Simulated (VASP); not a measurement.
Wanted: the native input for a VASP 6.6.1 run.

| Item | Value |
| --- | --- |
| Task | single point |
| Functional | PBE |
| Potentials or basis | VASP PAW PBE potentials, release 64 (Sn_d, O) |
| Cutoff | 520 eV |
| k mesh | 10 × 10 × 8 |
| Occupations | gaussian, width 0.05 eV |
| Spin | no spin polarisation |
| Dipole correction | no |
| Further INCAR settings | ALGO = Normal; EDIFF = 1e-07; NBANDS = 28 |

The structure of SnO lies in POSCAR:

```
SnO
1.0
    3.7898147883      0.0000000000      0.0000000000
    0.0000000000      3.7898147883      0.0000000000
    0.0000000000      0.0000000000      5.0719346970
Sn O
2 2
Direct
   -0.0323234793      0.5000000000      0.2284856918
    0.5323234793      0.0000000000      0.7715143082
    0.0034824310      0.0000000000      0.0000000000
    0.4965175690      0.5000000000      0.0000000000
```

This cell differs from its parent crystal: atoms displaced along a vibrational mode, the cell strained.

These files were run (other wordings do the same):

INCAR

```
SYSTEM = SnO
PREC = Accurate
ENCUT = 520
EDIFF = 1E-7
ISMEAR = 0
SIGMA = 0.05
LREAL = .False.
LASPH = .True.
NELM = 80
ALGO = Normal
ISIF = 2
LWAVE = .False.
LCHARG = .False.
GGA = PE
NBANDS = 28
```

KPOINTS

```
regular mesh
0
Gamma
  10 10 8
  0 0 0
```

Potentials or basis: VASP PAW PBE potentials, release 64 (Sn_d, O).

Launch:

```bash
$ cat potpaw_PBE.64/Sn_d/POTCAR potpaw_PBE.64/O/POTCAR > POTCAR
$ mpirun -np 1 vasp_std > vasp.out
```

It gave:

```
Pressure               : 5.0 GPa
Largest force          : 1.052 eV/Å
Band gap on the k mesh : 0.34 eV (least direct gap 1.94 eV)
```

Caveat: the cell differs from its parent crystal (atoms displaced along a vibrational mode, the cell strained); the cell stands under pressure; semilocal functionals underestimate gaps, and a narrow one can read as zero; spin-orbit coupling is left out, which moves the levels of the heavy elements; forces of over 1 eV/Å act on the atoms, so gaps and moduli don't describe the material at rest.

Wall time 7.3 min on 1 thread of Intel(R) Xeon(R) Platinum 8259CL CPU @ 2.50GHz (Skylake/Cascade Lake), on a shared host, peak memory 0.48 GiB.
